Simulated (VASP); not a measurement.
# B7As8 (a cell with a defect) in VASP: a series of runs, part 2 of 2

VASP 6.6.1.

**5. Single point, LDA**

The input, INCAR:

```
PREC = Accurate
ENCUT = 520
EDIFF = 1E-6
ISMEAR = 0
SIGMA = 0.1
LREAL = Auto
LASPH = T
NELM = 80
ALGO = Normal
ISIF = 2
LWAVE = F
LCHARG = F
NBANDS = 44
```

The input, KPOINTS:

```
Automatic mesh
0
Gamma
  3 3 3
```

The input, POSCAR:

```
B7As8
1.0
    0.0000000000      4.7318640000      4.7318640000
    4.7318640000      0.0000000000      4.7318640000
    4.7318640000      4.7318640000      0.0000000000
B As
7 8
Direct
    0.0084745673      0.0198022386     -0.0165259399
   -0.0029396449     -0.0216415772      0.5142201889
   -0.0070959351      0.4897270927      0.4379196021
    0.5021900460     -0.0008799915      0.0094463831
    0.5041027172      0.0009451878      0.4939236419
    0.5229125351      0.5053503228     -0.0166171302
    0.4814785463      0.4939440356      0.5141348103
    0.1250408930      0.1220767334      0.1367500207
    0.1282905637      0.1263454529      0.6076390826
    0.1487250056      0.6456097428      0.0849165361
    0.1066444429      0.6035367880      0.6490837437
    0.6343972481      0.1312762793      0.1197947574
    0.6210995286      0.1179821525      0.6349627758
    0.6250955226      0.6219811051      0.1366704538
    0.6295030880      0.6251369439      0.6075519077
```

Potentials or basis: VASP PAW LDA potentials, release 64 (B, As).

On the command line:

```
> cat potpaw_LDA.64/B/POTCAR potpaw_LDA.64/As/POTCAR > POTCAR
> mpirun -np 1 vasp_std > vasp.out
```

OUTCAR:

```text
PREC = Accurate
   ENCUT = 520
   EDIFF = 1E-6
   ISMEAR = 0
   LREAL = Auto
   LASPH = T
   NELM = 80
   ISIF = 2

 ion  position               nearest neighbor table
   1  0.008  0.020  0.983-   8 2.04  12 2.05  10 2.05   9 2.06
   2  0.997  0.978  0.514-   9 2.04  11 2.05  13 2.06   8 2.07
   3  0.993  0.490  0.438-  10 1.98   9 2.02  15 2.02  11 2.43
   4  0.502  0.999  0.009-  13 2.05  12 2.05  14 2.06   8 2.06
   5  0.504  0.001  0.494-  12 2.05  13 2.05   9 2.05  15 2.05
   6  0.523  0.505  0.983-  14 2.04  12 2.05  10 2.05  15 2.06
   7  0.481  0.494  0.514-  15 2.04  11 2.05  13 2.06  14 2.07
   8  0.125  0.122  0.137-   1 2.04   4 2.06   2 2.07
   9  0.128  0.126  0.608-   3 2.02   2 2.04   5 2.05   1 2.06
  10  0.149  0.646  0.085-   3 1.98   6 2.05   1 2.05
  11  0.107  0.604  0.649-   2 2.05   7 2.05   3 2.43
  12  0.634  0.131  0.120-   5 2.05   6 2.05   1 2.05   4 2.05
  13  0.621  0.118  0.635-   4 2.05   5 2.05   2 2.06   7 2.06
  14  0.625  0.622  0.137-   6 2.04   4 2.06   7 2.07
  15  0.630  0.625  0.608-   3 2.02   7 2.04   5 2.05   6 2.06

  LATTYP: Found a face centered cubic cell.
 ALAT       =     9.4637280000

  Lattice vectors:

 A1 = (   0.0000000000,   4.7318640000,   4.7318640000)
 A2 = (   4.7318640000,   0.0000000000,   4.7318640000)
 A3 = (   4.7318640000,   4.7318640000,   0.0000000000)

Analysis of symmetry for initial positions (statically):
=====================================================================
 Subroutine PRICEL returns:
 Original cell was already a primitive cell.

 Routine SETGRP: Setting up the symmetry group for a
 face centered cubic supercell.

 Subroutine GETGRP returns: Found  1 space group operations
 (whereof  1 operations were pure point group operations)
 out of a pool of 48 trial point group operations.

[... 160 lines left out ...]
 non-spin polarized calculation
 Gauss-broadening in eV      SIGMA  =   0.10
  energy-cutoff  :      520.00
  volume of cell :      211.90
 maximum number of plane-waves:      5769
 NGX is ok and might be reduce to    50

 number of electron      61.0000000 magnetization

 Free energy of the ion-electron system (eV)
  ---------------------------------------------------
  ext. energy  EPLUGINS =         0.00000000
  ---------------------------------------------------
  free energy    TOTEN  =       -93.47292395 eV

  energy without entropy =      -93.46016190  energy(sigma->0) =      -93.46654293

 E-fermi :   6.1980     XC(G=0): -10.7516

 val. band max:        6.1974373787   @ k =   0.0000   0.3333   0.3333
 cond. band min:       6.2831224475   @ k =   0.0000   0.3333   0.3333
 fundamental gap:      0.0856850688
 Fermi energy:         6.1980295558

 k-point     1 :       0.0000    0.0000    0.0000
  band No.  band energies     occupation
      1      -9.3616      2.00000
      2      -6.5618      2.00000
      3      -6.5383      2.00000
      4      -6.4596      2.00000
      5      -6.0727      2.00000
      6      -5.1299      2.00000
[... 619 lines left out ...]
     41      10.9244      0.00000
     42      11.1091      0.00000
 [bands above 42 left out]

------------------------ aborting loop because EDIFF is reached ----------------------------------------

  FORCE on cell =-STRESS in cart. coord.  units (eV):
  Direction    XX          YY          ZZ          XY          YZ          ZX
  --------------------------------------------------------------------------------------
  -------------------------------------------------------------------------------------
  Total       -2.1135513     -2.0940870      0.4290789     -1.1789197      0.5431408      0.5322774
  in kB      -15.9807304    -15.8335591      3.2442997     -8.9139064      4.1067307      4.0245919
  external PRESSURE =      -9.5233300 kB  Pullay stress =       0.0000000 kB

 VOLUME and BASIS-vectors are now :
 -----------------------------------------------------------------------------
  energy-cutoff  :      520.00
  volume of cell :      211.90
      direct lattice vectors                 reciprocal lattice vectors
     0.000000000  4.731864000  4.731864000    -0.105666604  0.105666604  0.105666604
     4.731864000  0.000000000  4.731864000     0.105666604 -0.105666604  0.105666604
     4.731864000  4.731864000  0.000000000     0.105666604  0.105666604 -0.105666604

 POSITION                                       TOTAL-FORCE (eV/Angst)
 -----------------------------------------------------------------------------------
      4.74737      4.69377      0.13380        -0.156236     -0.005068     -0.180597
      7.06268      7.15117      9.34741        -0.037779     -0.189066      0.154213
      4.38950      6.77046      7.01561         1.480063      1.479072      0.742429
      4.77240      2.42099      7.10399        -0.100729     -0.099393     -0.049421
      2.34165      4.72252      2.38982        -0.029050     -0.028302     -0.013544
      7.04448      7.12758      4.86560        -0.004908     -0.153985     -0.180296
      4.77009      4.71111      4.61557        -0.188380     -0.036819      0.154128
      1.22473      1.23876      1.16933        -0.189670     -0.197583      0.002370
      3.47312      3.48232      1.20490        -0.058940      0.100577     -0.096879
      3.45675      1.10556      3.75868        -0.073504     -0.078165     -0.507660
      5.92723      3.57600      3.36048        -0.406621     -0.404016      0.085698
      1.18803      3.56873      3.62306        -0.058988     -0.064424     -0.060643
      3.56283      5.94352      3.49723        -0.081411     -0.075853      0.049168
      3.58984      3.60457      5.90100        -0.199378     -0.185809      0.002456
      5.83292      5.85358      5.93679         0.105532     -0.061165     -0.101423
 -----------------------------------------------------------------------------------
    total drift:                                0.012113      0.001111      0.017930

  FREE ENERGIE OF THE ION-ELECTRON SYSTEM (eV)
  ---------------------------------------------------
  free  energy   TOTEN  =       -93.4729239485 eV

  energy  without entropy=      -93.4601619031  energy(sigma->0) =      -93.46654293
```

stdout:

```text
POSCAR found type information on POSCAR B As
 POSCAR found :  2 types and      15 ions
 scaLAPACK will be used
 LDA part: xc-table for (Slater(with rela. corr.)+CA(PZ))
 , standard interpolation
 POSCAR, INCAR and KPOINTS ok, starting setup
 FFT: planning ... GRIDC
 FFT: planning ... GRID_SOFT
 FFT: planning ... GRID
 WAVECAR not read
 entering main loop
```

Run time: 85 s. Hardware: 1 thread of Intel Xeon 6975P-C (Granite Rapids), shared host; peak memory 0.31 GiB.

Results:

```yaml
Free_energy: -93.4729 eV
Pressure: -1.0 GPa
Largest_force: 2.220 eV/Å
Band_gap_on_the_k_mesh: zero (an odd number of electrons rules out a gap without spin polarisation)
```

Forces in eV/Å, atoms in the order of the input:
```
B   -0.156 -0.005 -0.181
B   -0.038 -0.189  0.154
B    1.480  1.479  0.742
B   -0.101 -0.099 -0.049
B   -0.029 -0.028 -0.014
B   -0.005 -0.154 -0.180
B   -0.188 -0.037  0.154
As  -0.190 -0.198  0.002
As  -0.059  0.101 -0.097
As  -0.074 -0.078 -0.508
As  -0.407 -0.404  0.086
As  -0.059 -0.064 -0.061
As  -0.081 -0.076  0.049
As  -0.199 -0.186  0.002
As   0.106 -0.061 -0.101
```

Levels at points of the mesh, in eV from the Fermi level:
```
           k point  band 27  band 28  band 29  band 30  band 31  band 32  band 33  band 34  band 35  band 36
(0.00, 0.00, 0.00)    -1.06    -1.05    -0.83     0.60     0.82     0.87     1.28     1.45     1.61     1.68
```

Caveat: the k points lie up to 0.38 Å⁻¹ apart, too coarse for converged energies and pressures of a metal; an odd number of electrons without spin polarisation forces a metal; a magnetic or distorted state may lie lower.

**6. Overview**

```tsv
cell	gap on the mesh (eV)	pressure (GPa)	largest force (eV/Å)
as given, atomic positions A	none	-0.9	2.24
as given, atomic positions B	none	-0.8	1.85
as given, atomic positions C	none	-0.9	1.81
as given, atomic positions D	none	-1.0	2.22
```

Alike in all rows: task single point; level LDA; potentials or basis VASP PAW LDA potentials, release 64 (B, As); no spin polarisation; k mesh 3 × 3 × 3; cutoff (eV) 520; smearing gaussian 0.1 eV.

Caveats: all runs use coarse meshes; an odd number of electrons without spin polarisation forces a metal; a magnetic or distorted state may lie lower.

Total energies depend on the potentials used, so only differences within one code and one set of settings carry meaning.

The gap in the log of VASP goes by the Fermi energy; the results here count the filled bands.